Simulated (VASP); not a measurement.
Ca2Al2O3:

```
CELL_PARAMETERS angstrom
-3.70000 3.70000 3.70000
3.70000 -3.70000 3.70000
3.70000 3.70000 -3.70000
ATOMIC_POSITIONS crystal
Ca 0.02000 0.50000 0.00000
Ca 0.00000 0.02000 0.50000
Ca 0.50000 0.00000 0.02000
Ca 0.48000 0.48000 0.48000
Al 0.50000 0.00000 0.55000
Al 0.55000 0.50000 0.00000
Al 0.00000 0.55000 0.50000
Al 0.95000 0.95000 0.95000
O 0.48000 0.75000 0.23000
O 0.25000 0.27000 0.02000
O 0.75000 0.23000 0.48000
O 0.02000 0.25000 0.27000
O 0.27000 0.02000 0.25000
O 0.23000 0.48000 0.75000
```

```yaml
Program: VASP 6.6.1
Task: relaxation of cell and atoms
Functional: PBE
Potentials_or_basis: VASP PAW PBE potentials, release 64 (Ca_sv, Al, O)
Cutoff: 600 eV
k_mesh: 3 × 3 × 3
Occupations: gaussian, width 0.2 eV
Spin: no spin polarisation
```

At the start: pressure -3.6 GPa; volume 14.47 Å³/atom.

Where does the relaxation end?

Over 13 steps the energy falls by 425.3 meV/atom and the volume is 14.46 Å³/atom (-0.1 %); space group I2_13 (No. 199, to 0.1 Å) before and after.

The path:
| step | energy change (eV) | largest force (eV/Å) | pressure (GPa) | volume (Å³) |
| --- | --- | --- | --- | --- |
| 1 | 0.0000 | 4.6655 | -3.56 | 202.61 |
| 2 | -4.7055 | 1.5417 | 4.95 | 193.34 |
| 3 | -4.8206 | 1.2663 | 7.35 | 191.79 |
| 4 | -5.5702 | 0.7453 | -1.88 | 208.38 |
| 5 | -5.5707 | 0.7427 | -2.03 | 208.77 |
| 6 | -5.7466 | 0.5890 | -0.97 | 205.04 |
| 7 | -5.8913 | 0.2095 | 2.80 | 196.17 |
| 8 | -5.8985 | 0.2520 | 1.95 | 197.83 |
| 9 | -5.9229 | 0.4691 | -0.88 | 202.40 |
| 10 | -5.9354 | 0.2270 | 0.12 | 200.68 |
| 11 | -5.9460 | 0.1191 | -0.08 | 201.84 |
| 12 | -5.9494 | 0.0956 | -0.26 | 202.94 |
| 13 | -5.9536 | 0.0570 | 0.22 | 202.41 |

Final structure:
```cif
data_structure
_symmetry_space_group_name_H-M 'P 1'
_symmetry_Int_Tables_number 1
_cell_length_a 6.4064
_cell_length_b 6.4064
_cell_length_c 6.4064
_cell_angle_alpha 109.471
_cell_angle_beta 109.471
_cell_angle_gamma 109.471
_cell_volume 202.41
loop_
_atom_site_label
_atom_site_type_symbol
_atom_site_fract_x
_atom_site_fract_y
_atom_site_fract_z
_atom_site_occupancy
Ca1 Ca 0.00334 0.50000 0.00000 1
Ca2 Ca 0.00000 0.00334 0.50000 1
Ca3 Ca 0.50000 0.00000 0.00334 1
Ca4 Ca 0.49666 0.49666 0.49666 1
Al1 Al 0.50000 0.00000 0.49961 1
Al2 Al 0.49961 0.50000 0.00000 1
Al3 Al 0.00000 0.49961 0.50000 1
Al4 Al 0.00039 0.00039 0.00039 1
O1 O 0.52676 0.75000 0.27676 1
O2 O 0.25000 0.22324 0.97324 1
O3 O 0.75000 0.27676 0.52676 1
O4 O 0.97324 0.25000 0.22324 1
O5 O 0.22324 0.97324 0.25000 1
O6 O 0.27676 0.52676 0.75000 1
```

Caveat: the k points lie up to 0.40 Å⁻¹ apart in the final cell; the relaxation stopped at a loose force limit of 0.08 eV/Å, so its end isn't a converged minimum.

Run time: the PBE cell relaxation behind this (14 atoms in its input) took 14 min of wall time on one MPI rank of AMD EPYC 9R14 (Zen 4). Launch command: `mpirun -np 1 vasp_std > vasp.out`. The host was shared, so the time is rough.
